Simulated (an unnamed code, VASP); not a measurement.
**Li2Se: VASP beside the unnamed code**

Contents of INCAR:

```
PREC = Accurate
ENCUT = 750
EDIFF = 1E-6
ISMEAR = -1
SIGMA = 0.05
LREAL = F
LASPH = T
NELM = 120
ALGO = Normal
ISIF = 2
LWAVE = F
LCHARG = F
GGA = PS
NBANDS = 13
GGA_COMPAT = F
```

Contents of KPOINTS:

```
regular mesh
0
Gamma
  8 8 8
```

Contents of POSCAR:

```
Li2Se
1.0
    0.0000000000      3.0025000000      3.0025000000
    3.0025000000      0.0000000000      3.0025000000
    3.0025000000      3.0025000000      0.0000000000
Se Li
1 2
Direct
    0.0000000000      0.0000000000      0.0000000000
    0.7500000000      0.7500000000      0.7500000000
    0.2500000000      0.2500000000      0.2500000000
```

Contents of input.yaml:

```yaml
crystal:
  lattice:
    - [0.0, 3.0025, 3.0025]
    - [3.0025, 0.0, 3.0025]
    - [3.0025, 3.0025, 0.0]
  atoms:
    - { symbol: Se, position: [0.0, 0.0, 0.0] }
    - { symbol: Li, position: [0.75, 0.75, 0.75] }
    - { symbol: Li, position: [0.25, 0.25, 0.25] }
hamiltonian:
  xc: pbesol
  pseudopotentials: { kind: paw }
kpoints:
  mp_grid: { grid: [8, 8, 8] }
scf:
  occupations: { method: fermi_dirac, width: 0.05 }
output:
  forces: true
  stress: true
  eigenvalues: true
```

Alike in both runs: task single point; functional PBEsol; k mesh 8 × 8 × 8; occupations fermi-dirac, width 0.05 eV; no spin polarisation.

```csv
,VASP,unnamed code
version,VASP 6.6.1,unnamed code
potentials or method,"VASP PAW PBE potentials, release 64 (Se, Li_sv)",unnamed-code PAW
plane-wave cutoff (eV),750,420
valence electrons in the cell,12,22
```

```csv
,VASP,unnamed code,unnamed code less VASP
gap on the k mesh at the Fermi level (eV),2.83,2.84,+0.006
least direct gap on the mesh (eV),3.24,3.24,-0.003
pressure (GPa),-1.0,-1.0,0.00
```

VASP's potentials were made for PBE, not for PBEsol. VASP's potentials hold 12 valence electrons a cell and the unnamed code's 22, so a difference there can come from the potentials and not from the codes.

Run times:

- unnamed code: 0.98 s of wall time on 1 thread of an Intel Xeon at 2.3 GHz, started by `dft run input.yaml --threads 1 --pin off --max-ram 3584MiB --backend cpu --events-out ev --progress --plain --runs-dir out`.

Each time is that of a single run on a shared host, so it is rough. A run may also have computed things that aren't shown. The unnamed code was a development build. These times show the scale of the cost.
